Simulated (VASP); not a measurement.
Write the native input for VASP 6.6.1 that does the following.

| Quantity | Value |
| --- | --- |
| Task | single point |
| Functional | PBE |
| Potentials or basis | VASP PAW PBE potentials, release 64 (Si, C) |
| Cutoff | 520 eV |
| k mesh | 12 × 12 × 1 |
| Occupations | gaussian, width 0.2 eV |
| Spin | no spin polarisation |
| Dipole correction | no |
| Further INCAR settings | ALGO = Normal; EDIFF = 1e-06; NBANDS = 31 |

The structure of Si2C3 lies in POSCAR:

```
Si2C3
1.0
    2.6248581270      0.0014524466     -0.0283975045
   -1.3114542569      2.2727734374      0.0662810403
   -0.2571622544      0.5301965140     22.9311612683
Si C
4 6
Direct
    0.7181886185      0.3563433015      0.1958845842
    0.7137720820      0.3059214140      0.3044678694
    0.3298101474      0.6867613650      0.6954061471
    0.3254509268      0.6369151655      0.8040164790
    0.6613981505      0.3283936932      0.7497158439
    0.6047006869      0.3239836016     -0.0009184899
    0.6631011759      0.3533890919      0.5010681306
    0.2714617232      0.6572666940      0.9990918515
    0.3823128284      0.6644681287      0.2501805262
    0.3298036605      0.6865575445      0.5010870581
```

One way to write it, as run:

INCAR

```
ALGO = Normal ; EDIFF = 1E-6
ENCUT = 520 ; GGA = PE
ISIF = 2 ; ISMEAR = 0
LASPH = T ; LCHARG = T
LELF = T ; LREAL = F
LVHAR = T ; LWAVE = F
NBANDS = 31 ; NELM = 100
PREC = Accurate ; SIGMA = 0.2
```

KPOINTS

```
k-points
0
Gamma
  12 12 1
```

Potentials or basis: VASP PAW PBE potentials, release 64 (Si, C).

Launch:

```sh
$ cat potpaw_PBE.64/Si/POTCAR potpaw_PBE.64/C/POTCAR > POTCAR
$ mpirun -np 1 vasp_std > vasp.out
```

It gave:

```json
{
  "Pressure": "0.2 GPa",
  "Largest force": "0.022 eV/Å",
  "Band gap on the k mesh": "zero (band 20 reaches 5.59 eV, above the bottom of band 21 at 4.54 eV)"
}
```

It took 3.7 min on 1 thread of Intel(R) Xeon(R) 6975P-C (Granite Rapids) (shared host), peak memory 0.38 GiB.
